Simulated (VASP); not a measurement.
# SiC in VASP: single point with PBE+D3(BJ)

Aim: the single point of SiC with PBE+D3(BJ).

Everything below comes from runs of VASP 6.6.1. Logs are shortened: lines on timing, memory, paths and dates and some standing lists are left out, and cuts for length are marked.

**1. The cell of the first run**

The cell holds a slab with vacuum, 8 atoms: a = 6.183 Å, b = 6.183 Å, c = 21.100 Å, α = 90.00°, β = 90.00°, γ = 120.00°.

**2. Single point, PBE+D3(BJ)**

File INCAR:

```
PREC     = Accurate       # precision mode
ENCUT    = 520            # plane-wave cutoff, eV
EDIFF    = 1E-6           # SCF threshold, eV
ISMEAR   = 0              # smearing method
SIGMA    = 0.04           # smearing width, eV
LREAL    = F              # projectors in reciprocal space
LASPH    = T              # aspherical terms in the spheres
NELM     = 120            # most SCF steps
ALGO     = Normal         # electronic algorithm
ISIF     = 2              # what is computed and relaxed
LWAVE    = F              # write WAVECAR
LCHARG   = F              # write CHGCAR
LDIPOL   = T            
IDIPOL   = 3            
DIPOL    = 0.5 0.5 0.646
GGA      = PE             # functional
IVDW     = 12             # dispersion correction
NBANDS   = 26             # bands
GGA_COMPAT= F            
NELMDL   = -8
```

File KPOINTS:

```
regular mesh
0
Gamma
  6 6 1
```

File POSCAR:

```
SiC
1.0
    0.0000000281      6.1825495700      0.0000000000
   -5.3542450018     -3.0912747607      0.0000000000
    0.0000000000      0.0000000000     21.1000000000
Si C
4 4
Direct
    0.1666666667      0.3333333333      0.6447355503
    0.1648409645      0.8316631616      0.6447106887
    0.6654986607      0.3328197592      0.6457636939
    0.6650153177      0.8334874128      0.6447366139
    0.3321518282      0.1649535543      0.6463075337
    0.3321832684      0.6661692751      0.6458705701
    0.8333778478      0.1673537857      0.6463379917
    0.8309754466      0.6661584827      0.6463135231
```

Potentials or basis: VASP PAW PBE potentials, release 64 (Si, C).

On the command line:

```bash
$ cat potpaw_PBE.64/Si/POTCAR potpaw_PBE.64/C/POTCAR > POTCAR
$ mpirun -np 1 vasp_std > vasp.out
```

OUTCAR:

```text
PREC = Accurate
   ENCUT = 520
   EDIFF = 1E-6
   ISMEAR = 0
   LREAL = F
   LASPH = T
   NELM = 120
   ISIF = 2
   GGA = PE
   IVDW = 12
   NELMDL = -8
 IVDW          = 12

 ion  position               nearest neighbor table
   1  0.167  0.333  0.645-   6 1.78   7 1.78   5 1.79   3 3.09   2 3.09   4 3.09   4 3.10   2 3.10
                             3 3.10
   2  0.165  0.832  0.645-   6 1.78   5 1.78   8 1.79   3 3.09   1 3.09   4 3.09   4 3.10   1 3.10
                             3 3.10
   3  0.665  0.333  0.646-   8 1.78   7 1.78   5 1.78   1 3.09   4 3.09   2 3.09   2 3.10   4 3.10
                             1 3.10
   4  0.665  0.833  0.645-   6 1.78   8 1.78   7 1.79   3 3.09   1 3.09   2 3.09   2 3.10   1 3.10
                             3 3.10
   5  0.332  0.165  0.646-   2 1.78   3 1.78   1 1.79
   6  0.332  0.666  0.646-   4 1.78   1 1.78   2 1.78
   7  0.833  0.167  0.646-   1 1.78   3 1.78   4 1.79
   8  0.831  0.666  0.646-   4 1.78   3 1.78   2 1.79

  LATTYP: Found a hexagonal cell.
 ALAT       =     6.1825495700
 C/A-ratio  =     3.4128315125

  Lattice vectors:

 A1 = (   0.0000000281,   6.1825495700,   0.0000000000)
 A2 = (  -5.3542450018,  -3.0912747607,   0.0000000000)
 A3 = (   0.0000000000,   0.0000000000,  21.1000000000)

Analysis of symmetry for initial positions (statically):
=====================================================================
 Subroutine PRICEL returns:
 Original cell was already a primitive cell.

 Routine SETGRP: Setting up the symmetry group for a
 hexagonal supercell.

 Subroutine GETGRP returns: Found  1 space group operations
 (whereof  1 operations were pure point group operations)
 out of a pool of 24 trial point group operations.

The static configuration has the point symmetry C_1 .

Analysis of symmetry for dynamics (positions and initial velocities):
=====================================================================
 Subroutine PRICEL returns:
 Original cell was already a primitive cell.

 Routine SETGRP: Setting up the symmetry group for a
 hexagonal supercell.

 Subroutine GETGRP returns: Found  1 space group operations
 (whereof  1 operations were pure point group operations)
 out of a pool of 24 trial point group operations.

The dynamic configuration has the point symmetry C_1 .

 Subroutine INISYM returns: Found  1 space group operations
 (whereof  1 operations are pure point group operations),
 and found     1 'primitive' translations

----------------------------------------------------------------------------------------

                                     Primitive cell

  volume of cell :     698.4709

  direct lattice vectors                    reciprocal lattice vectors
     0.000000028  6.182549570  0.000000000    -0.093383847  0.161745570  0.000000000
    -5.354245002 -3.091274761  0.000000000    -0.186767696  0.000000001  0.000000000
     0.000000000  0.000000000 21.100000000     0.000000000  0.000000000  0.047393365

  length of vectors
     6.182549570  6.182549570 21.100000000     0.186767696  0.186767696  0.047393365

  position of ions in fractional coordinates (direct lattice)
     0.166666667  0.333333333  0.644735550
     0.164840965  0.831663162  0.644710689
     0.665498661  0.332819759  0.645763694
     0.665015318  0.833487413  0.644736614
     0.332151828  0.164953554  0.646307534
     0.332183268  0.666169275  0.645870570
     0.833377848  0.167353786  0.646337992
     0.830975447  0.666158483  0.646313523

  ion indices of the primitive-cell ions
   primitive index   ion index
                 1           1
                 2           2
                 3           3
                 4           4
                 5           5
                 6           6
                 7           7
                 8           8

----------------------------------------------------------------------------------------

 KPOINTS: regular mesh

Automatic generation of k-mesh.
 Grid dimensions read from file:
 generate k-points for:    6    6    1

 Generating k-lattice:

  Cartesian coordinates                     Fractional coordinates (reciprocal lattice)
    -0.015563975  0.026957595  0.000000000     0.166666667  0.000000000  0.000000000
    -0.031127949  0.000000000  0.000000000    -0.000000000  0.166666667  0.000000000
     0.000000000  0.000000000  0.047393365     0.000000000  0.000000000  1.000000000

  Length of vectors
     0.031127949  0.031127949  0.047393365

  Shift w.r.t. Gamma in fractional coordinates (k-lattice)
     0.000000000  0.000000000  0.000000000

 Subroutine IBZKPT returns following result:
 ===========================================

 Found     20 irreducible k-points:

 Following reciprocal coordinates:
            Coordinates               Weight
  0.000000  0.000000  0.000000      1.000000
  0.166667 -0.000000  0.000000      2.000000
  0.000000  0.166667  0.000000      2.000000
 -0.166667  0.166667  0.000000      2.000000
  0.333333 -0.000000  0.000000      2.000000
 -0.000000  0.333333  0.000000      2.000000
[... 12 lines left out ...]
  0.500000 -0.166667  0.000000      2.000000
  0.333333  0.333333  0.000000      2.000000
   k-points           NKPTS =     20   k-points in BZ     NKDIM =     20   number of bands    NBANDS=     26
   number of dos      NEDOS =    301   number of ions     NIONS =      8
   total plane-waves  NPLWV = 368640
   dimension x,y,z NGX =    48 NGY =   48 NGZ =  160
   dimension x,y,z NGXF=    96 NGYF=   96 NGZF=  320
   ions per type =               4   4
   NGX,Y,Z   is equivalent  to a cutoff of  12.91, 12.91, 12.61 a.u.
   NGXF,Y,Z  is equivalent  to a cutoff of  25.81, 25.81, 25.21 a.u.
 SYSTEM =  unknown system
   PREC   = accura    normal or accurate (medium, high low for compatibility)
   ISTART =      0    job   : 0-new  1-cont  2-samecut
   ICHARG =      2    charge: 1-file 2-atom 10-const
   ISPIN  =      1    spin polarized calculation?
   LNONCOLLINEAR =      F non collinear calculations
   LSORBIT =      F    spin-orbit coupling
   LASPH  =      T    aspherical Exc in radial PAW
   ENCUT  =  520.0 eV  38.22 Ry    6.18 a.u.  11.50 11.50 39.23*2*pi/ulx,y,z
   NELM   =    120;   NELMIN=  2; NELMDL= -8     # of ELM steps
   EDIFF  = 0.1E-05   stopping-criterion for ELM
   LREAL  =      F    real-space projection
   EDIFFG = 0.1E-04   stopping-criterion for IOM
   NSW    =      0    number of steps for IOM
   IBRION =     -1    ionic relax: 0-MD 1-quasi-New 2-CG
   NFREE  =      0    steps in history (QN), initial steepest desc. (CG)
   ISIF   =      2    stress and relaxation
   ISYM   =      2    0-nonsym 1-usesym 2-fastsym
   POTIM  = 0.5000    time-step for ionic-motion
   TEBEG  =    0.0;   TEEND  =   0.0 temperature during run
   PSTRESS=    0.0 pullay stress
   NELECT =      32.0000    total number of electrons
   NUPDOWN=      -1.0000    fix difference up-down
   EMIN   =  10.00;   EMAX   =-10.00  energy-range for DOS
   EFERMI =   0.00;   METHOD = LEGACY
   ISMEAR =     0;   SIGMA  =   0.04  broadening in eV -4-tet -1-fermi 0-gaus
   EFERMI_NEDOS =   21; number of points for ismear=-14 and -15
   IALGO  =     38    algorithm
   IMIX   =      4    mixing-type and parameters
     AMIX     =   0.40;   BMIX     =  1.00
     AMIX_MAG =   1.60;   BMIX_MAG =  1.00
  volume/ion in A,a.u.               =      87.31       589.19
  Fermi-wavevector in a.u.,A,eV,Ry     =   0.585790  1.106983  4.668840  0.343150
  Thomas-Fermi vector in A             =   1.632018
   LORBIT       =      0    0 simple, 1 ext, 2 COOP (PROOUT), +10 PAW based schemes
   GGA     = PE    functional components
   LHFCALC =     F    Hartree Fock is set to
   AEXX    =    0.0000 exact exchange contribution
   IVDW    =    12    specifies the selected vdW correction
   LEPSILON=     F    determine dielectric tensor
   LRPA    =     F    only Hartree local field effects (RPA)
 non-spin polarized calculation
 Gauss-broadening in eV      SIGMA  =   0.04
  energy-cutoff  :      520.00
  volume of cell :      698.47
 maximum number of plane-waves:     18859
 NGX is ok and might be reduce to    48
   NGX = 23   NGY = 23   NGZ = 79

 dipolmoment           0.000000      0.000000     -0.000003 electrons x Angstroem

 number of electron      32.0000001 magnetization

 dipolmoment           0.000000      0.000000      0.024020 electrons x Angstroem

 Free energy of the ion-electron system (eV)
  ---------------------------------------------------
  ext. energy  EPLUGINS =         0.00000000
  ---------------------------------------------------
  free energy    TOTEN  =       -56.20375584 eV

  energy without entropy =      -56.20375584  energy(sigma->0) =      -56.20375584

 E-fermi :  -3.2868     XC(G=0):  -2.0705

 val. band max:       -3.4606347188   @ k =   0.3333   0.3333   0.0000
 cond. band min:      -0.9275490271   @ k =   0.0000   0.0000   0.0000
 fundamental gap:      2.5330856917
 Fermi energy:        -3.2867832218

 k-point     1 :       0.0000    0.0000    0.0000
  band No.  band energies     occupation
      1     -17.1619      2.00000
      2     -14.2229      2.00000
      3     -14.1913      2.00000
      4     -14.1912      2.00000
      5     -11.3508      2.00000
      6     -11.3508      2.00000
[... 18 lines left out ...]
     25       1.5993      0.00000
     26       2.2880      0.00000

 k-point     2 :       0.1667   -0.0000    0.0000
  band No.  band energies     occupation
      1     -17.0473      2.00000
      2     -14.6408      2.00000
      3     -14.2746      2.00000
      4     -14.2547      2.00000
      5     -11.1161      2.00000
      6     -11.1002      2.00000
[... 18 lines left out ...]
     25       1.7494      0.00000
[... 492 lines left out ...]
     25       2.5538      0.00000
     26       2.8279      0.00000

 k-point    20 :       0.3333    0.3333    0.0000
  band No.  band energies     occupation
      1     -15.8542      2.00000
      2     -15.8295      2.00000
      3     -15.8222      2.00000
      4     -13.6093      2.00000
      5     -10.7177      2.00000
      6      -9.1216      2.00000
[... 18 lines left out ...]
     25       3.0183      0.00000
     26       3.0213      0.00000

------------------------ aborting loop because EDIFF is reached ----------------------------------------

 vacuum level on the upper side and lower side of the slab       (xc-potential included)        -0.056        -0.184

 Edisp (eV)   -0.97671

 E8    (eV) :    -0.3873

  FORCE on cell =-STRESS in cart. coord.  units (eV):
  Direction    XX          YY          ZZ          XY          YZ          ZX
  --------------------------------------------------------------------------------------
  -------------------------------------------------------------------------------------
  Total      -0.08778    -0.08798    -0.04493     0.00006     0.00003     0.00010
  in kB      -0.20136    -0.20181    -0.10307     0.00014     0.00006     0.00022
  external pressure =       -0.17 kB  Pullay stress =        0.00 kB

 VOLUME and BASIS-vectors are now :
 -----------------------------------------------------------------------------
  energy-cutoff  :      520.00
  volume of cell :      698.47
      direct lattice vectors                 reciprocal lattice vectors
     0.000000028  6.182549570  0.000000000    -0.093383847  0.161745570  0.000000000
    -5.354245002 -3.091274761  0.000000000    -0.186767696  0.000000001  0.000000000
     0.000000000  0.000000000 21.100000000     0.000000000  0.000000000  0.047393365

 POSITION                                       TOTAL-FORCE (eV/Angst)
 -----------------------------------------------------------------------------------
     -1.78475      0.00000     13.60392         0.127273      0.019495      0.180163
     -4.45293     -1.55176     13.60340        -0.046871     -0.119547      0.183170
     -1.78200      3.08564     13.62561         0.000712      0.000033      0.035982
     -4.46270      1.53495     13.60394        -0.080881      0.100195      0.180209
     -0.88320      1.54363     13.63709        -0.074899     -0.060725     -0.142428
     -3.56683     -0.00557     13.62787         0.000525     -0.000805     -0.151178
     -0.89605      4.63506     13.63773         0.090709     -0.034374     -0.143171
     -3.56678      3.07827     13.63722        -0.016566      0.095728     -0.142746
 -----------------------------------------------------------------------------------
    total drift:                               -0.000064      0.000133      0.000063

  FREE ENERGIE OF THE ION-ELECTRON SYSTEM (eV)
  ---------------------------------------------------
  free  energy   TOTEN  =       -57.1804687656 eV

  energy  without entropy=      -57.1804687656  energy(sigma->0) =      -57.18046877

 vacuum level on the upper side and lower side of the slab         1.555         1.424
```

Run time: 8.6 min. Hardware: 1 thread of Oxide Virtual Turin-like, shared host; peak memory 0.83 GiB.

Results:

| Property | Result |
| --- | --- |
| Free energy | -57.1805 eV |
| Largest force | 0.224 eV/Å |
| Band gap on the k mesh | 2.53 eV |
| Dispersion energy per atom | -0.122 eV |

Forces in eV/Å, atoms in the order of the input:
```
Si   0.127  0.019  0.180
Si  -0.047 -0.120  0.183
Si   0.001  0.000  0.036
Si  -0.081  0.100  0.180
C   -0.075 -0.061 -0.142
C    0.001 -0.001 -0.151
C    0.091 -0.034 -0.143
C   -0.017  0.096 -0.143
```

Levels at points of the mesh, in eV from the valence-band top:
```csv
k point,band 14,band 15,band 16,band 17,band 18,band 19
"(0.00, 0.00, 0.00)",-0.72,-0.69,-0.69,2.53,2.53,2.55
"(0.50, 0.00, 0.00)",-2.18,-0.91,-0.89,3.40,3.42,4.14
"(0.00, 0.50, 0.00)",-2.18,-0.91,-0.89,3.40,3.42,4.14
"(0.50, 0.50, 0.00)",-2.18,-0.91,-0.89,3.40,3.42,4.14
```
